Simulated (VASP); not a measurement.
# Si2Sb5Se (P-62m) in VASP: single point with PBE

Aim: the single point of Si2Sb5Se with PBE.

Program: VASP 6.6.1. These are calculated values, not measurements. Logs are shortened: lines on timing, memory, paths and dates and some standing lists are left out, and cuts for length are marked.

### Step 1. The cell of the first run

It takes space group P-62m (No. 189, hexagonal). The conventional cell has a = 6.962 Å, b = 6.962 Å, c = 5.496 Å, α = 90.00°, β = 90.00°, γ = 120.00°. Si (site symmetry -6) has 5 Sb at 2.59 to 2.75 Å within 3.4 Å. Within 3.6 Å of Sb (site symmetry -6) lie 2 Si at 2.75 Å. Sb (site symmetry m2m) has 2 Si at 2.59 Å and 2 Sb at 3.20 Å and 2 Se at 3.31 Å within 3.4 Å. Se (site symmetry -62m) has 12 Sb at 3.31 to 4.02 Å within 4.4 Å.

The cell was generated, and may not be a known phase.

### Step 2. Single point, PBE

Contents of INCAR:

```
PREC = Accurate ; ENCUT = 500
EDIFF = 1E-6 ; ISMEAR = 0
SIGMA = 0.2 ; LREAL = False
LASPH = True ; NELM = 120
ALGO = Normal ; ISIF = 2
LWAVE = False ; LCHARG = True
GGA = PE ; LELF = True
LVHAR = True ; NBANDS = 30
GGA_COMPAT = False
```

Contents of KPOINTS:

```
regular mesh
0
Gamma
  3 3 3
```

Contents of POSCAR:

```
Si2Sb5Se
1.0
    6.9617454890     -0.0000000030      0.0000000000
   -3.4808727420      6.0290484497      0.0000000000
    0.0000000000      0.0000000000      5.4958151485
Si Sb Se
2 5 1
Direct
    0.3333333333      0.6666666667      0.0000000000
    0.6666666667      0.3333333333      0.0000000000
    0.3333333333      0.6666666667      0.5000000000
    0.6666666667      0.3333333333      0.5000000000
    0.2657488522      0.0000000000      0.0000000000
    0.0000000000      0.2657488522      0.0000000000
    0.7342511478      0.7342511478      0.0000000000
    0.0000000000      0.0000000000      0.5000000000
```

Potentials or basis: VASP PAW PBE potentials, release 64 (Si, Sb, Se).

Command:

```console
cat potpaw_PBE.64/Si/POTCAR potpaw_PBE.64/Sb/POTCAR potpaw_PBE.64/Se/POTCAR > POTCAR
mpirun -np 1 vasp_std > vasp.out
```

OUTCAR:

```text
PREC = Accurate
   ENCUT = 500
   EDIFF = 1E-6
   ISMEAR = 0
   LREAL = False
   LASPH = True
   NELM = 120
   ISIF = 2
   GGA = PE

 ion  position               nearest neighbor table
   1  0.333  0.667  0.000-   5 2.59   6 2.59   7 2.59   3 2.75   3 2.75
   2  0.667  0.333  0.000-   6 2.59   5 2.59   7 2.59   4 2.75   4 2.75
   3  0.333  0.667  0.500-   1 2.75   1 2.75   5 3.77   5 3.77   6 3.77   6 3.77   7 3.77   7 3.77

   4  0.667  0.333  0.500-   2 2.75   2 2.75   6 3.77   6 3.77   5 3.77   5 3.77   7 3.77   7 3.77

   5  0.266  0.000  0.000-   1 2.59   2 2.59   7 3.20   6 3.20   3 3.77   3 3.77   4 3.77   4 3.77

   6  0.000  0.266  0.000-   2 2.59   1 2.59   7 3.20   5 3.20   4 3.77   4 3.77   3 3.77   3 3.77

   7  0.734  0.734  0.000-   1 2.59   2 2.59   5 3.20   6 3.20   3 3.77   3 3.77   4 3.77   4 3.77

   8  0.000  0.000  0.500-

  LATTYP: Found a hexagonal cell.
 ALAT       =     6.9617454890
 C/A-ratio  =     0.7894306330

  Lattice vectors:

 A1 = (   6.9617454890,  -0.0000000030,   0.0000000000)
 A2 = (  -3.4808727420,   6.0290484497,   0.0000000000)
 A3 = (   0.0000000000,   0.0000000000,   5.4958151485)

Analysis of symmetry for initial positions (statically):
=====================================================================
 Subroutine PRICEL returns:
 Original cell was already a primitive cell.

 Routine SETGRP: Setting up the symmetry group for a
 hexagonal supercell.

 Subroutine GETGRP returns: Found 12 space group operations
 (whereof 12 operations were pure point group operations)
 out of a pool of 24 trial point group operations.

The static configuration has the point symmetry D_3h.

Analysis of symmetry for dynamics (positions and initial velocities):
=====================================================================
 Subroutine PRICEL returns:
 Original cell was already a primitive cell.

 Routine SETGRP: Setting up the symmetry group for a
 hexagonal supercell.

 Subroutine GETGRP returns: Found 12 space group operations
 (whereof 12 operations were pure point group operations)
 out of a pool of 24 trial point group operations.

The dynamic configuration has the point symmetry D_3h.

 Subroutine INISYM returns: Found 12 space group operations
 (whereof 12 operations are pure point group operations),
 and found     1 'primitive' translations

----------------------------------------------------------------------------------------

                                     Primitive cell

  volume of cell :     230.6742

  direct lattice vectors                    reciprocal lattice vectors
     6.961745489 -0.000000003  0.000000000     0.143642137  0.082931826  0.000000000
    -3.480872742  6.029048450  0.000000000     0.000000000  0.165863653  0.000000000
     0.000000000  0.000000000  5.495815149     0.000000000  0.000000000  0.181956629

  length of vectors
     6.961745489  6.961745489  5.495815149     0.165863653  0.165863653  0.181956629

  position of ions in fractional coordinates (direct lattice)
     0.333333333  0.666666667  0.000000000
     0.666666667  0.333333333  0.000000000
     0.333333333  0.666666667  0.500000000
     0.666666667  0.333333333  0.500000000
     0.265748852  0.000000000  0.000000000
     0.000000000  0.265748852  0.000000000
     0.734251148  0.734251148  0.000000000
     0.000000000  0.000000000  0.500000000

  ion indices of the primitive-cell ions
   primitive index   ion index
                 1           1
                 2           2
                 3           3
                 4           4
                 5           5
                 6           6
                 7           7
                 8           8

----------------------------------------------------------------------------------------

 KPOINTS: regular mesh

Automatic generation of k-mesh.
 Grid dimensions read from file:
 generate k-points for:    3    3    3

 Generating k-lattice:

  Cartesian coordinates                     Fractional coordinates (reciprocal lattice)
     0.047880712  0.027643942  0.000000000     0.333333333  0.000000000  0.000000000
     0.000000000  0.055287884  0.000000000     0.000000000  0.333333333  0.000000000
     0.000000000  0.000000000  0.060652210     0.000000000  0.000000000  0.333333333

  Length of vectors
     0.055287884  0.055287884  0.060652210

  Shift w.r.t. Gamma in fractional coordinates (k-lattice)
     0.000000000  0.000000000  0.000000000

 Subroutine IBZKPT returns following result:
 ===========================================

 Found      6 irreducible k-points:

 Following reciprocal coordinates:
            Coordinates               Weight
  0.000000  0.000000  0.000000      1.000000
  0.333333 -0.000000  0.000000      6.000000
  0.333333  0.333333  0.000000      2.000000
  0.000000  0.000000  0.333333      2.000000
  0.333333 -0.000000  0.333333     12.000000
  0.333333  0.333333  0.333333      4.000000
   k-points           NKPTS =      6   k-points in BZ     NKDIM =      6   number of bands    NBANDS=     30
   number of dos      NEDOS =    301   number of ions     NIONS =      8
   total plane-waves  NPLWV = 116640
   dimension x,y,z NGX =    54 NGY =   54 NGZ =   40
   dimension x,y,z NGXF=   108 NGYF=  108 NGZF=   80
   ions per type =               2   5   1
   NGX,Y,Z   is equivalent  to a cutoff of  12.90, 12.90, 12.10 a.u.
   NGXF,Y,Z  is equivalent  to a cutoff of  25.79, 25.79, 24.20 a.u.
 SYSTEM =  unknown system
   PREC   = accura    normal or accurate (medium, high low for compatibility)
   ISTART =      0    job   : 0-new  1-cont  2-samecut
   ICHARG =      2    charge: 1-file 2-atom 10-const
   ISPIN  =      1    spin polarized calculation?
   LNONCOLLINEAR =      F non collinear calculations
   LSORBIT =      F    spin-orbit coupling
   LASPH  =      T    aspherical Exc in radial PAW
   ENCUT  =  500.0 eV  36.75 Ry    6.06 a.u.  12.69 12.69 10.02*2*pi/ulx,y,z
   NELM   =    120;   NELMIN=  2; NELMDL= -5     # of ELM steps
   EDIFF  = 0.1E-05   stopping-criterion for ELM
   LREAL  =      F    real-space projection
   EDIFFG = 0.1E-04   stopping-criterion for IOM
   NSW    =      0    number of steps for IOM
   IBRION =     -1    ionic relax: 0-MD 1-quasi-New 2-CG
   NFREE  =      0    steps in history (QN), initial steepest desc. (CG)
   ISIF   =      2    stress and relaxation
   ISYM   =      2    0-nonsym 1-usesym 2-fastsym
   POTIM  = 0.5000    time-step for ionic-motion
   TEBEG  =    0.0;   TEEND  =   0.0 temperature during run
   PSTRESS=    0.0 pullay stress
   NELECT =      39.0000    total number of electrons
   NUPDOWN=      -1.0000    fix difference up-down
   EMIN   =  10.00;   EMAX   =-10.00  energy-range for DOS
   EFERMI =   0.00;   METHOD = LEGACY
   ISMEAR =     0;   SIGMA  =   0.20  broadening in eV -4-tet -1-fermi 0-gaus
   EFERMI_NEDOS =   21; number of points for ismear=-14 and -15
   IALGO  =     38    algorithm
   IMIX   =      4    mixing-type and parameters
     AMIX     =   0.40;   BMIX     =  1.00
     AMIX_MAG =   1.60;   BMIX_MAG =  1.00
  volume/ion in A,a.u.               =      28.83       194.58
  Fermi-wavevector in a.u.,A,eV,Ry     =   0.905239  1.710654 11.149403  0.819458
  Thomas-Fermi vector in A             =   2.028783
   LORBIT       =      0    0 simple, 1 ext, 2 COOP (PROOUT), +10 PAW based schemes
   GGA     = PE    functional components
   LHFCALC =     F    Hartree Fock is set to
   AEXX    =    0.0000 exact exchange contribution
   IVDW    =     0    specifies the selected vdW correction
   LEPSILON=     F    determine dielectric tensor
   LRPA    =     F    only Hartree local field effects (RPA)
 non-spin polarized calculation
 Gauss-broadening in eV      SIGMA  =   0.20
  energy-cutoff  :      500.00
  volume of cell :      230.67
 maximum number of plane-waves:      5882
 NGX is ok and might be reduce to    54

 number of electron      39.0000000 magnetization

 Free energy of the ion-electron system (eV)
  ---------------------------------------------------
  ext. energy  EPLUGINS =         0.00000000
  ---------------------------------------------------
  free energy    TOTEN  =       -31.25033245 eV

  energy without entropy =      -31.12735526  energy(sigma->0) =      -31.18884386

 E-fermi :   5.6370     XC(G=0):  -9.2551

 val. band max:        5.6189738588   @ k =   0.0000   0.0000   0.3333
 cond. band min:       5.6498447253   @ k =   0.3333  -0.0000   0.0000
 fundamental gap:      0.0308708665
 Fermi energy:         5.6370067382

 k-point     1 :       0.0000    0.0000    0.0000
  band No.  band energies     occupation
      1      -7.1764      2.00000
      2      -5.8149      2.00000
      3      -4.1145      2.00000
      4      -3.6132      2.00000
      5      -3.6132      2.00000
      6      -3.0040      2.00000
[... 22 lines left out ...]
     29       9.0776      0.00000
     30       9.7198      0.00000

 k-point     2 :       0.3333   -0.0000    0.0000
  band No.  band energies     occupation
      1      -6.9994      2.00000
      2      -5.7976      2.00000
      3      -4.9217      2.00000
      4      -4.0259      2.00000
      5      -3.1498      2.00000
      6      -2.5572      2.00000
[... 22 lines left out ...]
     29       9.7823      0.00000
     30       9.9994      0.00000

 k-point     3 :       0.3333    0.3333    0.0000
  band No.  band energies     occupation
      1      -6.9005      2.00000
      2      -5.4985      2.00000
      3      -5.4985      2.00000
      4      -4.3238      2.00000
      5      -2.5756      2.00000
      6      -2.5756      2.00000
[... 22 lines left out ...]
     29      11.4830      0.00000
     30      11.6924      0.00000

 k-point     4 :       0.0000    0.0000    0.3333
  band No.  band energies     occupation
      1      -6.8351      2.00000
      2      -5.9704      2.00000
      3      -3.6815      2.00000
      4      -3.5796      2.00000
      5      -3.5378      2.00000
      6      -3.5378      2.00000
[... 22 lines left out ...]
     29       9.3639      0.00000
     30      10.8143      0.00000

 k-point     5 :       0.3333   -0.0000    0.3333
  band No.  band energies     occupation
      1      -6.7307      2.00000
      2      -5.7028      2.00000
      3      -4.6911      2.00000
      4      -4.1102      2.00000
      5      -3.4131      2.00000
      6      -3.1489      2.00000
[... 22 lines left out ...]
     29       9.4383      0.00000
     30       9.7214      0.00000

 k-point     6 :       0.3333    0.3333    0.3333
  band No.  band energies     occupation
      1      -6.6848      2.00000
      2      -5.1447      2.00000
      3      -5.1447      2.00000
      4      -4.7666      2.00000
      5      -3.2140      2.00000
      6      -3.2140      2.00000
[... 22 lines left out ...]
     29       9.4721      0.00000
     30      10.7497      0.00000

------------------------ aborting loop because EDIFF is reached ----------------------------------------

  FORCE on cell =-STRESS in cart. coord.  units (eV):
  Direction    XX          YY          ZZ          XY          YZ          ZX
  --------------------------------------------------------------------------------------
  -------------------------------------------------------------------------------------
  Total       -0.0383141     -0.0383141     -0.6335868      0.0000000      0.0000000      0.0000000
  in kB       -0.2661153     -0.2661153     -4.4006586      0.0000000      0.0000000      0.0000000
  external PRESSURE =      -1.6442964 kB  Pullay stress =       0.0000000 kB

 VOLUME and BASIS-vectors are now :
 -----------------------------------------------------------------------------
  energy-cutoff  :      500.00
  volume of cell :      230.67
      direct lattice vectors                 reciprocal lattice vectors
     6.961745489 -0.000000003  0.000000000     0.143642137  0.082931826  0.000000000
    -3.480872742  6.029048450  0.000000000     0.000000000  0.165863653  0.000000000
     0.000000000  0.000000000  5.495815149     0.000000000  0.000000000  0.181956629

 POSITION                                       TOTAL-FORCE (eV/Angst)
 -----------------------------------------------------------------------------------
      0.00000      4.01937      0.00000        -0.000000      0.000000      0.000000
      3.48087      2.00968      0.00000        -0.000000     -0.000000      0.000000
      0.00000      4.01937      2.74791        -0.000000      0.000000      0.000000
      3.48087      2.00968      2.74791        -0.000000      0.000000      0.000000
      1.85008     -0.00000      0.00000        -0.085031      0.000000      0.000000
     -0.92504      1.60221      0.00000         0.042516     -0.073639      0.000000
      2.55583      4.42684      0.00000         0.042516      0.073639      0.000000
      0.00000      0.00000      2.74791        -0.000000      0.000000      0.000000
 -----------------------------------------------------------------------------------
    total drift:                                0.000000      0.000000     -0.000000

  FREE ENERGIE OF THE ION-ELECTRON SYSTEM (eV)
  ---------------------------------------------------
  free  energy   TOTEN  =       -31.2503324483 eV

  energy  without entropy=      -31.1273552647  energy(sigma->0) =      -31.18884386
```

Wall time 55 s (1 thread of Intel Xeon 8481C, shared host); peak memory 0.34 GiB.

What came out:

| Item | Value |
| --- | --- |
| Free energy | -31.2503 eV |
| Pressure | -0.2 GPa |
| Largest force | 0.085 eV/Å |
| Band gap on the k mesh | zero (an odd number of electrons rules out a gap without spin polarisation) |

Forces in eV/Å, atoms in the order of the input:
```
Si   0.000  0.000  0.000
Si   0.000  0.000  0.000
Sb   0.000  0.000  0.000
Sb   0.000  0.000  0.000
Sb  -0.085  0.000  0.000
Sb   0.043 -0.074  0.000
Sb   0.043  0.074  0.000
Se   0.000  0.000  0.000
```

Stress tensor (GPa, compression positive):
```
-0.03  0.00  0.00
 0.00 -0.03  0.00
 0.00  0.00 -0.44
```

Levels at points of the mesh, in eV from the Fermi level:
| k point | band 16 | band 17 | band 18 | band 19 | band 20 | band 21 | band 22 | band 23 |
| --- | --- | --- | --- | --- | --- | --- | --- | --- |
| (0.00, 0.00, 0.00) | -0.88 | -0.88 | -0.75 | -0.75 | -0.34 | -0.34 | 0.35 | 1.64 |

Caveat: the k points lie up to 0.38 Å⁻¹ apart, too coarse for converged energies and pressures of a metal; spin-orbit coupling is left out, which moves the levels of the heavy elements; an odd number of electrons without spin polarisation forces a metal; a magnetic or distorted state may lie lower.

The gap in the log of VASP goes by the Fermi energy; the results here count the filled bands.